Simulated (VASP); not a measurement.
**Fe: single point with PBEsol**

Crystal: Fe.

```
Fe
1.0
     0.00000    1.94174    1.96511
     1.49844    0.00000    1.96511
     1.49844    1.94174    0.00000
Fe
1
Cartesian
  0.0000 0.0000 0.0000
```

```json
{"Program": "VASP 6.6.1", "Task": "single point", "Functional": "PBEsol", "Potentials or basis": "VASP PAW PBE potentials, release 64 (Fe)", "Cutoff": "520 eV", "k mesh": "11 × 11 × 11", "Occupations": "fermi-dirac, width 0.05 eV", "Spin": "collinear spin, ferromagnetic start", "Starting moments": "[3.8] μB", "Fixed moment": "3.8 μB"}
```

* Pressure: 46.9 GPa
* Net moment: 3.80 μB per cell
* Site moments: Fe +3.64 μB
* Valence electrons inside the program's atomic spheres: Fe 7.24

Stress tensor (GPa, compression positive):
```
47.41  0.00  0.00
 0.00 47.96  0.00
 0.00  0.00 45.21
```

Wall time 31 s on 1 thread of Intel(R) Xeon(R) Platinum 8559C (Emerald Rapids), on a shared host, peak memory 0.17 GiB.

Caveat: the cell stands under pressure; the PAW data sets were made with another functional, which shifts forces and pressure a little; the total moment is fixed, so each spin has its own Fermi level and the state may be an excited one.
